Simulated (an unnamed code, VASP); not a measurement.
**Two plane-wave programs on LaB6**

Contents of POSCAR:

```
LaB6
1.0
    4.1525011675      0.0000000000      0.0000000000
    0.0000000000      4.1525011675      0.0000000000
    0.0000000000      0.0000000000      4.1525011675
La B
1 6
Direct
    0.0000000000      0.0000000000      0.0000000000
    0.2000602608      0.5000000000      0.5000000000
    0.7999397392      0.5000000000      0.5000000000
    0.5000000000      0.5000000000      0.2000602608
    0.5000000000      0.5000000000      0.7999397392
    0.5000000000      0.2000602608      0.5000000000
    0.5000000000      0.7999397392      0.5000000000
```

INCAR.step1

```
  PREC = Accurate
  ENCUT = 550
  ISMEAR = 0
  SIGMA = 0.1
  LREAL = F
  LASPH = T
  NELM = 200
  LMAXMIX = 6
  LDAU = T
  LDAUTYPE = 2
  LDAUL = 3 -1
  LDAUU = 2 0
  LDAUJ = 0 0
  NBANDS = 24
  GGA = PE
  ALGO = Normal
  EDIFF = 1E-5
  LWAVE = T
  LCHARG = F
  GGA_COMPAT = F
```

The input INCAR.step2:

```
  PREC = Accurate
  ENCUT = 550
  EDIFF = 1E-6
  ISMEAR = 0
  SIGMA = 0.1
  LREAL = F
  LASPH = T
  NELM = 200
  ALGO = Normal
  ISIF = 2
  LWAVE = F
  LCHARG = F
  LMAXMIX = 6
  LDAU = T
  LDAUTYPE = 2
  LDAUL = 3 -1
  LDAUU = 2 0
  LDAUJ = 0 0
  LDAUPRINT = 1
  METAGGA = R2SCAN
  LMIXTAU = T
  NBANDS = 24
  ISTART = 1
  GGA_COMPAT = F
```

The input KPOINTS:

```
Automatic mesh
0
Gamma
  8 8 8
```

Input for the unnamed code:

```yaml
crystal:
  lattice:
    - [4.1525011675, 0.0, 0.0]
    - [0.0, 4.1525011675, 0.0]
    - [0.0, 0.0, 4.1525011675]
  atoms:
    - { symbol: La, position: [0.0, 0.0, 0.0] }
    - { symbol: B, position: [0.2000602608, 0.5, 0.5] }
    - { symbol: B, position: [0.7999397392, 0.5, 0.5] }
    - { symbol: B, position: [0.5, 0.5, 0.2000602608] }
    - { symbol: B, position: [0.5, 0.5, 0.7999397392] }
    - { symbol: B, position: [0.5, 0.2000602608, 0.5] }
    - { symbol: B, position: [0.5, 0.7999397392, 0.5] }
kpoints:
  mp_grid: { grid: [8, 8, 8] }
hamiltonian:
  xc: r2scan
  hubbard: { sites: [{ species: La, l: f, u_eff: 2.0 }], double_counting: fll }
  pseudopotentials: { kind: nc }
scf:
  occupations: { method: gaussian, width: 0.005 }
output:
  forces: true
  eigenvalues: true
  stress: true
```

Alike in both runs: task single point; functional r2SCAN; k mesh 8 × 8 × 8; no spin polarisation; Hubbard terms La f U = 2.0 eV.

|  | VASP | unnamed code |
| --- | --- | --- |
| version | VASP 6.6.1 | unnamed code |
| potentials or method | VASP PAW PBE potentials, release 64 (La, B) | scalar-relativistic, plane waves |
| plane-wave cutoff (eV) | 550 | 500 |
| occupations | gaussian, width 0.1 eV | gaussian, width 0.005 eV |
| valence electrons in the cell | 29 | 29 |

VASP gave:

* gap on the k mesh at the Fermi level (eV): none
* pressure (GPa): 0.5
* rms of the force components (eV/Å): 0.001

Which values does the unnamed code return?

gap on the k mesh at the Fermi level (eV): none; pressure (GPa): 1.2; rms of the force components (eV/Å): 0.006.

VASP's potentials were made for PBE, not for r2SCAN. The programs project onto different local orbitals, so the same U acts differently, and such runs can settle in different states. Atom by atom the forces differ by 0.005 eV/Å (rms over components). A gap of «none» marks a metal or a gap that the smearing closes. The unnamed code's warnings: filled band counts differ across k points.

Neither program's run includes spin-orbit coupling.

How long it took:

|  | unnamed code | VASP |
| --- | --- | --- |
| wall time | 12 s | not given |
| run on | 4 threads | 1 core |
| processor | Arm Neoverse V2 | AMD EPYC 7R13 (Zen 3) |
| launch command | `dft run input.yaml --threads 4 --pin off --max-ram 10240MiB --backend cpu --events-out ev --progress --plain --runs-dir out` | `mpirun -np 1 vasp_std > vasp.out` |

Each time is that of a single run on a shared host, so it is rough. A time includes anything else that the run computed. The unnamed code was a development build. These times show the scale of the cost.
